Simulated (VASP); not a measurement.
Write the native input for VASP 6.6.1 that does the following.

```
Task                   : single point
Functional             : PBE
Potentials or basis    : VASP PAW PBE potentials, release 64 (Ga_d, In_d, P)
Cutoff                 : 570 eV
k mesh                 : 8 × 8 × 8
Occupations            : fermi-dirac, width 0.02 eV
Spin                   : no spin polarisation
Dipole correction      : no
Second try             : timeout
Further INCAR settings : ALGO = Normal; EDIFF = 1e-06; NBANDS = 46
```

The structure of In3GaP4 lies in POSCAR:

```
In3GaP4
1.0
    2.0489609394      1.1829681499     13.4160019928
   -2.0489609394      1.1829681499     13.4160019928
    0.0000000000     -2.3659362998     13.4160019928
Ga In P
1 3 4
Direct
    1.0002957054      0.0002957054      0.0002957054
    0.2524361742      0.2524361742      0.2524361742
    0.5000764354      0.5000764354      0.5000764354
    0.7477629142      0.7477629142      0.7477629142
    0.3160865723      0.3160865723      0.3160865723
    0.5633765495      0.5633765495      0.5633765495
    0.8110632141      0.8110632141      0.8110632141
    0.0589024351      0.0589024351      0.0589024351
```

The input as run:

INCAR

```
SYSTEM = In3GaP4
PREC = Accurate
ENCUT = 570
EDIFF = 1E-6
ISMEAR = -1
SIGMA = 0.02
LREAL = .False.
LASPH = .True.
NELM = 120
ALGO = Normal
ISIF = 2
LWAVE = .False.
LCHARG = .True.
GGA = PE
LVHAR = .True.
NBANDS = 46
GGA_COMPAT = .False.
KPAR = 8
```

KPOINTS

```
Automatic mesh
0
Gamma
  8 8 8
  0 0 0
```

Potentials or basis: VASP PAW PBE potentials, release 64 (Ga_d, In_d, P).

Run with:

```bash
$ cat potpaw_PBE.64/Ga_d/POTCAR potpaw_PBE.64/In_d/POTCAR potpaw_PBE.64/P/POTCAR > POTCAR
$ mpirun -np 8 vasp_std > vasp.out
```

It gave:

```json
{"Pressure": "1.8 GPa", "Largest force": "0.062 eV/Å", "Band gap on the k mesh": "0.51 eV"}
```

Caveat: semilocal functionals underestimate gaps, and a narrow one can read as zero; spin-orbit coupling is left out, which moves the levels of the heavy elements.

Wall time 38 min on 8 MPI ranks on AMD EPYC 7R43 64-Core Processor (Zen 3), on a shared host, peak memory 2.4 GiB a rank.
